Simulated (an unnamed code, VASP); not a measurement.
# WS2: VASP beside the unnamed code

File INCAR:

```
PREC = Accurate ; ENCUT = 400
EDIFF = 1E-6 ; ISMEAR = 0
SIGMA = 0.04 ; LREAL = F
LASPH = T ; NELM = 120
ALGO = Normal ; ISIF = 2
LWAVE = F ; LCHARG = T
LDIPOL = T ; IDIPOL = 3
DIPOL = 0.5 0.5 0.628 ; GGA = PS
LELF = T ; LVHAR = T
LVACPOTAV = T ; NBANDS = 20
GGA_COMPAT = F ; NELMDL = -8
```

KPOINTS

```
regular mesh
0
Gamma
  12 12 1
```

Contents of POSCAR:

```
WS2
1.0
    3.1712163659      0.0000000000      0.0000000000
   -1.5856081829      2.7463539337      0.0000000000
    0.0000000000      0.0000000000     24.4600000000
S W
2 1
Direct
    0.3333333333      0.6666666667      0.5638497471
    0.3333333333      0.6666666667      0.6916294740
    0.6666666667      0.3333333333      0.6277531918
```

Input for the unnamed code:

```yaml
crystal:
  lattice:
    - [3.1712163659, 0.0, 0.0]
    - [-1.5856081829, 2.7463539337, 0.0]
    - [0.0, 0.0, 24.46]
  atoms:
    - { symbol: S, position: [0.3333333333, 0.6666666667, 0.5638497471] }
    - { symbol: W, position: [0.6666666667, 0.3333333333, 0.6277531918] }
    - { symbol: S, position: [0.3333333333, 0.6666666667, 0.691629474] }
basis:
  ecutwfc: 420
kpoints:
  mp_grid: { grid: [12, 12, 1] }
hamiltonian:
  xc: pbesol
  pseudopotentials: { kind: paw, paw: { folder: soft_1 } }
scf:
  occupations: { method: gaussian, width: 0.04 }
  n_extra_bands: 7
  max_iter: 160
output:
  forces: true
  eigenvalues: true
  write_density: true
  write_potential: true
  elf: true
  volumetric_format: npy
efield:
  axis: 3
  dipole_correction: true
```

Alike in both runs: task single point; functional PBEsol; k mesh 12 × 12 × 1; occupations gaussian, width 0.04 eV; no spin polarisation.

|  | VASP | unnamed code |
| --- | --- | --- |
| version | VASP 6.6.1 | unnamed code |
| potentials or method | VASP PAW PBE potentials, release 64 (S, W_sv), cutoff 400 eV | scalar-relativistic, plane waves, PAW |
| valence electrons in the cell | 26 | 26 |

```tsv
	VASP	unnamed code	unnamed code less VASP
gap on the k mesh at the Fermi level (eV)	1.84	1.83	-0.003
least direct gap on the mesh (eV)	1.84	1.83	-0.003
rms of the force components (eV/Å)	0.039	0.048	+0.0096
```

VASP's potentials were made for PBE, not for PBEsol, and the unnamed code warns of the same on its side. The unnamed code's warnings: xc potential rough in thin density.

Neither program's run includes spin-orbit coupling.

Time and hardware:

- unnamed code: 4.4 s of wall time on 2 threads of an AMD EPYC 7R32 (Zen 2), started by `dft run input.yaml --threads 2 --pin off --max-ram 5120MiB --backend cpu --events-out ev --progress --plain --runs-dir out`.

Each run was timed once on a shared host, so it is rough. A run may also have computed things that aren't shown. The unnamed code was a development build.
